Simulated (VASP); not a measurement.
# SiB5 (P6/mmm) in VASP: further runs

Runs on SiB5. Level: PBE. Tasks: relaxation of cell and atoms, single point.

All numbers are computed with VASP 6.6.1; they aren't measurements. Logs are shortened: lines on timing, memory, paths and dates and some standing lists are left out, and cuts for length are marked.

### Step 1. The cell of the first run

It takes space group P6/mmm (No. 191, hexagonal). The conventional cell has a = 4.240 Å, b = 4.240 Å, c = 4.065 Å, α = 90.00°, β = 90.00°, γ = 120.00°. Si (site symmetry 6/mmm) has 14 B at 2.03 to 2.58 Å within 2.7 Å. Within 2.1 Å of B (site symmetry 3m) lie 1 B at 1.60 Å. B (site symmetry 6/mmm) has 2 Si at 2.03 Å and 12 B at 2.74 Å within 2.8 Å.

The cell was generated, and may not be a known phase.

### Step 2. Relaxation of cell and atoms, PBE

Input file INCAR:

```
PREC     = Accurate       # precision mode
ENCUT    = 500            # plane-wave cutoff, eV
EDIFF    = 1E-7           # SCF threshold, eV
ISMEAR   = 0              # smearing method
SIGMA    = 0.1            # smearing width, eV
LREAL    = F              # projectors in reciprocal space
LASPH    = T              # aspherical terms in the spheres
NELM     = 120            # most SCF steps
ALGO     = Normal         # electronic algorithm
ISIF     = 3              # what is computed and relaxed
LWAVE    = F              # write WAVECAR
LCHARG   = F              # write CHGCAR
GGA      = PE             # functional
IBRION   = 2              # ionic algorithm
NSW      = 90             # ionic steps
EDIFFG   = -0.04          # ionic threshold
GGA_COMPAT= F            
NELMIN   = 4
```

Input file KPOINTS:

```
regular mesh
0
Gamma
  6 6 4
```

Input file POSCAR:

```
SiB5
1.0
    4.2396728300      0.0000000000      0.0000000000
   -2.1198364100      3.6716643700      0.0000000000
    0.0000000000      0.0000000000      4.0653462400
Si B
1 5
Direct
    0.0000000000      0.0000000000      0.5000000000
    0.3333333300      0.6666666700      0.3031837700
    0.3333333300      0.6666666700      0.6968162300
    0.6666666700      0.3333333300      0.6968162300
    0.6666666700      0.3333333300      0.3031837700
    0.0000000000      0.0000000000      0.0000000000
```

Potentials or basis: VASP PAW PBE potentials, release 64 (Si, B).

Launch:

```
> cat potpaw_PBE.64/Si/POTCAR potpaw_PBE.64/B/POTCAR > POTCAR
> mpirun -np 1 vasp_std > vasp.out
```

OUTCAR:

```text
PREC = Accurate
   ENCUT = 500
   EDIFF = 1E-7
   ISMEAR = 0
   LREAL = F
   LASPH = T
   NELM = 120
   ISIF = 3
   GGA = PE
   IBRION = 2
   NSW = 90
   EDIFFG = -0.04
   NELMIN = 4

 ion  position               nearest neighbor table
   1  0.000  0.000  0.500-   6 2.03   6 2.03   4 2.58   5 2.58   2 2.58   3 2.58   2 2.58   3 2.58
                             4 2.58   5 2.58   4 2.58   5 2.58   2 2.58   3 2.58
   2  0.333  0.667  0.303-   3 1.60   1 2.58   1 2.58   1 2.58
   3  0.333  0.667  0.697-   2 1.60   1 2.58   1 2.58   1 2.58
   4  0.667  0.333  0.697-   5 1.60   1 2.58   1 2.58   1 2.58
   5  0.667  0.333  0.303-   4 1.60   1 2.58   1 2.58   1 2.58
   6  0.000  0.000  0.000-   1 2.03   1 2.03

  LATTYP: Found a hexagonal cell.
 ALAT       =     4.2396728300
 C/A-ratio  =     0.9588820654

  Lattice vectors:

 A1 = (   4.2396728300,   0.0000000000,   0.0000000000)
 A2 = (  -2.1198364100,   3.6716643700,   0.0000000000)
 A3 = (   0.0000000000,   0.0000000000,   4.0653462400)

Analysis of symmetry for initial positions (statically):
=====================================================================
 Subroutine PRICEL returns:
 Original cell was already a primitive cell.

 Routine SETGRP: Setting up the symmetry group for a
 hexagonal supercell.

 Subroutine GETGRP returns: Found 24 space group operations
 (whereof 24 operations were pure point group operations)
 out of a pool of 24 trial point group operations.

The static configuration has the point symmetry D_6h.

Analysis of symmetry for dynamics (positions and initial velocities):
=====================================================================
 Subroutine PRICEL returns:
 Original cell was already a primitive cell.

 Routine SETGRP: Setting up the symmetry group for a
 hexagonal supercell.

 Subroutine GETGRP returns: Found 24 space group operations
 (whereof 24 operations were pure point group operations)
 out of a pool of 24 trial point group operations.

The dynamic configuration has the point symmetry D_6h.

 Subroutine INISYM returns: Found 24 space group operations
 (whereof 24 operations are pure point group operations),
 and found     1 'primitive' translations

----------------------------------------------------------------------------------------

                                     Primitive cell

  volume of cell :      63.2838

  direct lattice vectors                    reciprocal lattice vectors
     4.239672830  0.000000000  0.000000000     0.235867257  0.136178024  0.000000000
    -2.119836410  3.671664370  0.000000000     0.000000000  0.272356049  0.000000000
     0.000000000  0.000000000  4.065346240     0.000000000  0.000000000  0.245981508

  length of vectors
     4.239672830  4.239672824  4.065346240     0.272356048  0.272356049  0.245981508

  position of ions in fractional coordinates (direct lattice)
     0.000000000  0.000000000  0.500000000
     0.333333330  0.666666670  0.303183770
     0.333333330  0.666666670  0.696816230
     0.666666670  0.333333330  0.696816230
     0.666666670  0.333333330  0.303183770
     0.000000000  0.000000000  0.000000000

  ion indices of the primitive-cell ions
   primitive index   ion index
                 1           1
                 2           2
                 3           3
                 4           4
                 5           5
                 6           6

----------------------------------------------------------------------------------------

 KPOINTS: regular mesh

Automatic generation of k-mesh.
 Grid dimensions read from file:
 generate k-points for:    6    6    4

 Generating k-lattice:

  Cartesian coordinates                     Fractional coordinates (reciprocal lattice)
     0.039311209  0.022696337  0.000000000     0.166666667  0.000000000  0.000000000
     0.000000000  0.045392675  0.000000000     0.000000000  0.166666667  0.000000000
     0.000000000  0.000000000  0.061495377     0.000000000  0.000000000  0.250000000

  Length of vectors
     0.045392675  0.045392675  0.061495377

  Shift w.r.t. Gamma in fractional coordinates (k-lattice)
     0.000000000  0.000000000  0.000000000

 Subroutine IBZKPT returns following result:
 ===========================================

 Found     21 irreducible k-points:

 Following reciprocal coordinates:
            Coordinates               Weight
  0.000000  0.000000  0.000000      1.000000
  0.166667  0.000000  0.000000      6.000000
  0.333333  0.000000  0.000000      6.000000
  0.500000  0.000000  0.000000      3.000000
  0.166667  0.166667  0.000000      6.000000
  0.333333  0.166667  0.000000     12.000000
[... 13 lines left out ...]
  0.333333  0.166667  0.500000     12.000000
  0.333333  0.333333  0.500000      2.000000
   k-points           NKPTS =     21   k-points in BZ     NKDIM =     21   number of bands    NBANDS=     13
   number of dos      NEDOS =    301   number of ions     NIONS =      6
   total plane-waves  NPLWV =  30720
   dimension x,y,z NGX =    32 NGY =   32 NGZ =   30
   dimension x,y,z NGXF=    64 NGYF=   64 NGZF=   60
   ions per type =               1   5
   NGX,Y,Z   is equivalent  to a cutoff of  12.55, 12.55, 12.27 a.u.
   NGXF,Y,Z  is equivalent  to a cutoff of  25.10, 25.10, 24.54 a.u.
 SYSTEM =  unknown system
   PREC   = accura    normal or accurate (medium, high low for compatibility)
   ISTART =      0    job   : 0-new  1-cont  2-samecut
   ICHARG =      2    charge: 1-file 2-atom 10-const
   ISPIN  =      1    spin polarized calculation?
   LNONCOLLINEAR =      F non collinear calculations
   LSORBIT =      F    spin-orbit coupling
   LASPH  =      T    aspherical Exc in radial PAW
   ENCUT  =  500.0 eV  36.75 Ry    6.06 a.u.   7.73  7.73  7.41*2*pi/ulx,y,z
   NELM   =    120;   NELMIN=  4; NELMDL= -5     # of ELM steps
   EDIFF  = 0.1E-06   stopping-criterion for ELM
   LREAL  =      F    real-space projection
   EDIFFG = -.4E-01   stopping-criterion for IOM
   NSW    =     90    number of steps for IOM
   IBRION =      2    ionic relax: 0-MD 1-quasi-New 2-CG
   NFREE  =      1    steps in history (QN), initial steepest desc. (CG)
   ISIF   =      3    stress and relaxation
   ISYM   =      2    0-nonsym 1-usesym 2-fastsym
   POTIM  = 0.5000    time-step for ionic-motion
   TEBEG  =    0.0;   TEEND  =   0.0 temperature during run
   PSTRESS=    0.0 pullay stress
   NELECT =      19.0000    total number of electrons
   NUPDOWN=      -1.0000    fix difference up-down
   EMIN   =  10.00;   EMAX   =-10.00  energy-range for DOS
   EFERMI =   0.00;   METHOD = LEGACY
   ISMEAR =     0;   SIGMA  =   0.10  broadening in eV -4-tet -1-fermi 0-gaus
   EFERMI_NEDOS =   21; number of points for ismear=-14 and -15
   IALGO  =     38    algorithm
   IMIX   =      4    mixing-type and parameters
     AMIX     =   0.40;   BMIX     =  1.00
     AMIX_MAG =   1.60;   BMIX_MAG =  1.00
  volume/ion in A,a.u.               =      10.55        71.18
  Fermi-wavevector in a.u.,A,eV,Ry     =   1.096213  2.071543 16.349899  1.201684
  Thomas-Fermi vector in A             =   2.232551
   LORBIT       =      0    0 simple, 1 ext, 2 COOP (PROOUT), +10 PAW based schemes
   GGA     = PE    functional components
   LHFCALC =     F    Hartree Fock is set to
   AEXX    =    0.0000 exact exchange contribution
   IVDW    =     0    specifies the selected vdW correction
   LEPSILON=     F    determine dielectric tensor
   LRPA    =     F    only Hartree local field effects (RPA)
 conjugate gradient relaxation of ions
 non-spin polarized calculation
 Gauss-broadening in eV      SIGMA  =   0.10
  energy-cutoff  :      500.00
  volume of cell :       63.28
 maximum number of plane-waves:      1629
 NGX is ok and might be reduce to    32

--------------------------------------- Ionic step        1  -------------------------------------------

 number of electron      19.0000000 magnetization

 Free energy of the ion-electron system (eV)
  ---------------------------------------------------
  ext. energy  EPLUGINS =         0.00000000
  ---------------------------------------------------
  free energy    TOTEN  =       -27.75128060 eV

  energy without entropy =      -27.73412201  energy(sigma->0) =      -27.74270130

------------------------ aborting loop because EDIFF is reached ----------------------------------------

  FORCE on cell =-STRESS in cart. coord.  units (eV):
  Direction    XX          YY          ZZ          XY          YZ          ZX
  --------------------------------------------------------------------------------------
  -------------------------------------------------------------------------------------
  Total       -6.0645332     -6.0645332     -7.0460850     -0.0000000      0.0000000      0.0000000
  in kB     -153.5377245   -153.5377241   -178.3879849     -0.0000002      0.0000000      0.0000000
  external PRESSURE =    -161.8211445 kB  Pullay stress =       0.0000000 kB
[... 101 lines left out ...]
  FREE ENERGIE OF THE ION-ELECTRON SYSTEM (eV)
  ---------------------------------------------------
  free  energy   TOTEN  =       -30.1105286989 eV

  energy  without entropy=      -30.1074243419  energy(sigma->0) =      -30.10897652

[... ionic steps 4 to 7 ...]

--------------------------------------- Ionic step        8  -------------------------------------------

 number of electron      19.0000000 magnetization

------------------------ aborting loop because EDIFF is reached ----------------------------------------

  FORCE on cell =-STRESS in cart. coord.  units (eV):
  Direction    XX          YY          ZZ          XY          YZ          ZX
  --------------------------------------------------------------------------------------
  -------------------------------------------------------------------------------------
  Total       -0.0460644     -0.0460644     -0.6964438     -0.0000000      0.0000000      0.0000000
  in kB       -1.4827572     -1.4827572    -22.4176935     -0.0000000      0.0000000      0.0000000
  external PRESSURE =      -8.4610693 kB  Pullay stress =       0.0000000 kB
[... 65 lines left out ...]
  energy  without entropy=      -30.1896353618  energy(sigma->0) =      -30.19253055

--------------------------------------- Ionic step       10  -------------------------------------------

 number of electron      19.0000000 magnetization

 Free energy of the ion-electron system (eV)
  ---------------------------------------------------
  ext. energy  EPLUGINS =         0.00000000
  ---------------------------------------------------
  free energy    TOTEN  =       -30.19647463 eV

  energy without entropy =      -30.18841767  energy(sigma->0) =      -30.19244615

 E-fermi :   8.4141     XC(G=0): -11.8952

 val. band max:        8.3997753901   @ k =   0.3333   0.1667   0.0000
 cond. band min:       8.4814605988   @ k =   0.3333   0.3333   0.5000
 fundamental gap:      0.0816852087
 Fermi energy:         8.4141486372

 k-point     1 :       0.0000    0.0000    0.0000
  band No.  band energies     occupation
      1      -7.5231      2.00000
      2       1.1788      2.00000
      3       1.5980      2.00000
      4       2.9386      2.00000
      5       3.1446      2.00000
      6       3.1446      2.00000
      7       3.2703      2.00000
      8       3.2703      2.00000
      9       3.5055      2.00000
     10       6.3845      2.00000
     11      10.0642      0.00000
     12      11.2915      0.00000
     13      11.2915      0.00000
[... 351 lines left out ...]
  FREE ENERGIE OF THE ION-ELECTRON SYSTEM (eV)
  ---------------------------------------------------
  free  energy   TOTEN  =       -30.1964746315 eV

  energy  without entropy=      -30.1884176713  energy(sigma->0) =      -30.19244615

 reached required accuracy - stopping structural energy minimisation
```

Run time: 1.8 min. Hardware: 1 thread of Intel Xeon 8481C, shared host; peak memory 0.18 GiB.

Results:

| Property | Result |
| --- | --- |
| Free energy | -30.1965 eV |
| Relaxed volume | 8.27 Å³/atom |
| Relaxed cell | a = 3.983 Å, b = 3.983 Å, c = 3.614 Å, α = 90.00°, β = 90.00°, γ = 120.00° |
| Space group after relaxing (to 0.1 Å) | P6/mmm (No. 191) |
| Energy gained by relaxing | 407.5 meV/atom |
| Ionic steps | 10 |
| Pressure after relaxing | 0.2 GPa |
| Largest force after relaxing | 0.008 eV/Å |

Forces in eV/Å, atoms in the order of the input:
```
Si   0.000  0.000  0.000
B    0.000  0.000 -0.008
B    0.000  0.000  0.008
B    0.000  0.000  0.008
B    0.000  0.000 -0.008
B    0.000  0.000  0.000
```

The path:
| step | energy change (eV) | largest force (eV/Å) | pressure (GPa) | volume (Å³) |
| --- | --- | --- | --- | --- |
| 1 | 0.0000 | 2.4979 | -16.18 | 63.28 |
| 2 | -1.8339 | 0.9808 | -14.10 | 54.02 |
| 3 | -2.3592 | 0.3640 | -1.90 | 48.76 |
| 4 | -2.3620 | 0.1811 | 4.83 | 47.21 |
| 5 | -2.3752 | 0.1011 | 1.32 | 47.97 |
| 6 | -2.3901 | 0.2213 | 8.86 | 47.95 |
| 7 | -2.4211 | 0.0149 | 4.97 | 47.97 |
| 8 | -2.4438 | 0.0448 | -0.85 | 49.77 |
| 9 | -2.4441 | 0.0415 | -0.24 | 49.57 |
| 10 | -2.4452 | 0.0077 | 0.21 | 49.64 |

Final structure:
```cif
data_structure
_symmetry_space_group_name_H-M 'P 1'
_symmetry_Int_Tables_number 1
_cell_length_a 3.9826
_cell_length_b 3.9826
_cell_length_c 3.6141
_cell_angle_alpha 90.000
_cell_angle_beta 90.000
_cell_angle_gamma 120.000
_cell_volume 49.64
loop_
_atom_site_label
_atom_site_type_symbol
_atom_site_fract_x
_atom_site_fract_y
_atom_site_fract_z
_atom_site_occupancy
Si1 Si 0.00000 0.00000 0.50000 1
B1 B 0.33333 0.66667 0.24840 1
B2 B 0.33333 0.66667 0.75160 1
B3 B 0.66667 0.33333 0.75160 1
B4 B 0.66667 0.33333 0.24840 1
B5 B 0.00000 0.00000 0.00000 1
```

Levels at points of the mesh, in eV from the Fermi level:
```csv
k point,band 7,band 8,band 9,band 10,band 11,band 12,band 13
"(0.00, 0.00, 0.00)",-5.14,-5.14,-4.91,-2.03,1.65,2.88,2.88
"(0.50, 0.00, 0.00)",-4.21,-1.70,0.52,0.98,1.73,2.19,2.31
"(0.00, 0.00, 0.50)",-2.84,-2.84,-2.81,-2.81,-2.44,-2.44,-2.16
"(0.50, 0.00, 0.50)",-5.50,-5.35,2.08,2.42,3.17,3.27,4.42
```

Caveat: the k points lie up to 0.43 Å⁻¹ apart in the final cell; the volume moved by over 15 % at a fixed basis, so the end points are rough; the highest band is partly filled, so the run has too few bands.

### Step 3. Single point, PBE

This run uses another cell than the first one, of 8.55 Å³/atom.

Input file INCAR:

```
  PREC = Accurate
  ENCUT = 500
  EDIFF = 1E-6
  ISMEAR = 0
  SIGMA = 0.1
  LREAL = F
  LASPH = T
  NELM = 120
  ALGO = Normal
  ISIF = 2
  LWAVE = F
  LCHARG = T
  GGA = PE
  LELF = T
  LVHAR = T
  NBANDS = 18
  GGA_COMPAT = F
```

KPOINTS is that of step 2.

Input file POSCAR:

```
SiB5
1.0
    4.0724094603     -0.0000000028      0.0000000000
   -2.0362047278      3.5268100486      0.0000000000
    0.0000000000      0.0000000000      3.5711299805
Si B
1 5
Direct
    0.0000000000      0.0000000000      0.5000000000
    0.3333333333      0.6666666667      0.2532668436
    0.3333333333      0.6666666667      0.7467331564
    0.6666666667      0.3333333333      0.7467331564
    0.6666666667      0.3333333333      0.2532668436
    0.0000000000      0.0000000000      0.0000000000
```

Potentials or basis: VASP PAW PBE potentials, release 64 (Si, B).

Launch:

```
> cat potpaw_PBE.64/Si/POTCAR potpaw_PBE.64/B/POTCAR > POTCAR
> mpirun -np 1 vasp_std > vasp.out
```

It took 15 s on 1 thread of Intel Xeon (Emerald Rapids), shared host; peak memory 0.16 GiB.

Results (log left out):

| Property | Result |
| --- | --- |
| Free energy | -30.2311 eV |
| Pressure | -0.3 GPa |
| Band gap on the k mesh | zero (an odd number of electrons rules out a gap without spin polarisation) |

Forces on the atoms (eV/Å):
```
Si   0.000  0.000  0.000
B    0.000  0.000  0.003
B    0.000  0.000 -0.003
B    0.000  0.000 -0.003
B    0.000  0.000  0.003
B    0.000  0.000  0.000
```

Stress tensor (GPa, compression positive):
```
-0.22  0.00  0.00
 0.00 -0.22  0.00
 0.00  0.00 -0.38
```

Levels at points of the mesh, in eV from the Fermi level:
```csv
k point,band 7,band 8,band 9,band 10,band 11,band 12,band 13,band 14
"(0.00, 0.00, 0.00)",-5.23,-5.05,-5.05,-2.20,1.71,3.30,3.30,4.68
"(0.50, 0.00, 0.00)",-4.05,-1.09,0.28,1.21,1.51,2.07,2.33,2.42
"(0.00, 0.00, 0.50)",-2.77,-2.77,-2.64,-2.64,-2.40,-2.40,-1.86,-1.86
"(0.50, 0.00, 0.50)",-5.31,-4.98,1.73,2.20,2.82,3.01,4.08,4.56
```

Caveat: the k points lie up to 0.44 Å⁻¹ apart, too coarse for converged energies and pressures of a metal; an odd number of electrons without spin polarisation forces a metal; a magnetic or distorted state may lie lower.

The gap in the log of VASP goes by the Fermi energy; the results here count the filled bands.